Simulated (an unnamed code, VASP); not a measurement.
# Pd in VASP and in the unnamed code

File INCAR:

```
SYSTEM = Pd
PREC     = Accurate       ! precision mode
ENCUT    = 500            ! plane-wave cutoff, eV
EDIFF    = 1E-7           ! SCF threshold, eV
ISMEAR   = -1             ! smearing method
SIGMA    = 0.08           ! smearing width, eV
LREAL    = .False.        ! projectors in reciprocal space
LASPH    = .True.         ! aspherical terms in the spheres
NELM     = 120            ! most SCF steps
ALGO     = Normal         ! electronic algorithm
ISIF     = 3              ! what is computed and relaxed
LWAVE    = .False.        ! write WAVECAR
LCHARG   = .False.        ! write CHGCAR
GGA      = PE             ! functional
IBRION   = 2              ! ionic algorithm
NSW      = 60             ! ionic steps
EDIFFG   = -0.005         ! ionic threshold
GGA_COMPAT= .False.      
NELMIN   = 4
```

The input KPOINTS:

```
regular mesh
0
Gamma
  16 16 15
  0 0 0
```

The input POSCAR:

```
Pd
1.0
    2.6979573292      0.0000000000      0.0000000000
   -1.3489786646      2.3364995854      0.0000000000
    0.0000000000      0.0000000000      2.5360798894
Pd
1
Direct
    0.0000000000      0.0000000000      0.0000000000
```

Input for the unnamed code:

```yaml
crystal:
  lattice:
    - [2.6979573292, 0.0, 0.0]
    - [-1.3489786646, 2.3364995854, 0.0]
    - [0.0, 0.0, 2.5360798894]
  atoms:
    - { symbol: Pd, position: [0.0, 0.0, 0.0] }
kpoints:
  mp_grid: { grid: [16, 16, 15] }
scf:
  occupations: { method: fermi_dirac, width: 0.08 }
hamiltonian:
  xc: pbe
  pseudopotentials: { kind: paw }
output:
  forces: true
  stress: true
relax:
  f_tol: 0.005
  max_steps: 40
  cell: {}
```

Alike in both runs: task relaxation of cell and atoms; functional PBE; k mesh 16 × 16 × 15; occupations fermi-dirac, width 0.08 eV; no spin polarisation.

|  | VASP | unnamed code |
| --- | --- | --- |
| version | VASP 6.6.1 | unnamed code |
| potentials or method | VASP PAW PBE potentials, release 64 (Pd) | PAW with the unnamed code's default frozen-core files, scalar-relativistic |
| plane-wave cutoff (eV) | 500 | 420 |
| valence electrons in the cell | 10 | 18 |

```tsv
	VASP	unnamed code	unnamed code less VASP
relaxed volume (Å³/atom)	16.59	16.61	+0.029
relaxed length of the cell vector where the two differ most in proportion (Å)	2.639	2.641	+0.0024
```

VASP's potentials hold 10 valence electrons a cell and the unnamed code's 18, so a difference there can come from the potentials and not from the codes.

Cost of the runs:

|  | VASP | unnamed code |
| --- | --- | --- |
| wall time | not given | 12 s |
| run on | 1 core | 1 thread |
| processor | Intel Xeon 8259CL | Arm Neoverse V1 |
| launch command | `mpirun -np 1 vasp_std > vasp.out` | `dft run input.yaml --threads 1 --pin off --max-ram 2048MiB --backend cpu --events-out ev --progress --plain --runs-dir out` |

Each time is that of a single run on a shared host, so it is rough. The unnamed code's time covers its whole relaxation, of 5 steps. The unnamed code was a development build. These times show the scale of the cost.
